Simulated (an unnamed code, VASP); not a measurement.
## Two plane-wave programs on Pd

```
CELL_PARAMETERS angstrom
2.72568 0.00000 0.00000
-1.36284 2.36050 0.00000
0.00000 0.00000 4.59401
ATOMIC_POSITIONS crystal
Pd 0.33333 0.66667 0.25000
Pd 0.66667 0.33333 0.75000
```

Alike in both runs: task single point; functional LDA; k mesh 15 × 15 × 8; occupations fermi-dirac, width 0.05 eV; collinear spin.

```csv
,VASP,unnamed code
version,VASP 6.6.1,unnamed code
potentials or method,"VASP PAW LDA potentials, release 64 (Pd)","plane waves (420 eV) with PAW, scalar-relativistic"
plane-wave cutoff (eV),520,420
valence electrons in the cell,20,36
```

```csv
,VASP,unnamed code,unnamed code less VASP
pressure (GPa),-7.6,-7.8,-0.25
"traceless stress, the component that is largest in VASP (GPa)",-0.37,-0.27,+0.104
net moment per atom (μB),0.00,0.00,-0.001
```

The unnamed code warns that its potentials were made for another functional, while VASP's fit it. LDA's correlation is that of Perdew and Zunger in VASP and of Perdew and Wang (1992) in the unnamed code. VASP's potentials hold 20 valence electrons a cell and the unnamed code's 36, so a difference there can come from the potentials and not from the codes. The unnamed code's warnings: seeded moment not kept.
